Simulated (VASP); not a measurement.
Runs of VASP 6.6.1 on Al. The structure is that of space group Cmcm (No. 63), or close to it. The cells are those of the table. 

| cell | k mesh | gap on the mesh (eV) | pressure (GPa) | largest force (eV/Å) |
| --- | --- | --- | --- | --- |
| a = 4.511, b = 4.511, c = 3.916 Å, angles 102.2, 102.2, 144.6°, 2 atoms | 18 × 18 × 12 | none | (b) | 0.03 |
| a = 4.633, b = 4.633, c = 4.022 Å, angles 102.2, 102.2, 144.6°, 2 atoms | 18 × 18 × 12 | none | (a) | 0.01 |
| a = 4.573, b = 4.573, c = 3.970 Å, angles 102.2, 102.2, 144.6°, 2 atoms | 26 × 26 × 18 | none | 0.0 | - |
| a = 4.692, b = 4.692, c = 4.073 Å, angles 102.2, 102.2, 144.6°, 2 atoms | 18 × 18 × 12 | none | -4.9 | 0.03 |
| a = 4.573, b = 4.573, c = 3.970 Å, angles 102.2, 102.2, 144.6°, 2 atoms | 13 × 13 × 9 | none | 0.1 | - |

Alike in all rows: task single point; level PBEsol; potentials or basis VASP PAW PBE potentials, release 64 (Al); no spin polarisation; cutoff (eV) 500; smearing fermi-dirac 0.1 eV.

**Question.** Fill in the values left out.

**Answer.** (a) -2.7; (b) 3.4.

Caveats: the PAW data sets were made with another functional, which shifts forces and pressure a little; the cell stands under pressure (at least some runs); the cell stands under tension (at least some runs).

A gap of «none» marks levels without a gap at the run's occupations.

Time and hardware: 5 timed runs behind this (PBEsol single point; inputs of 2 atoms) needed 90 s to 29 min of wall time each (median 2 min), on one MPI rank of Intel Xeon Platinum 8559C (Emerald Rapids) or virtual AMD Turin. Launch command: `mpirun -np 1 vasp_std > vasp.out`. The hosts were shared, so the times are rough.
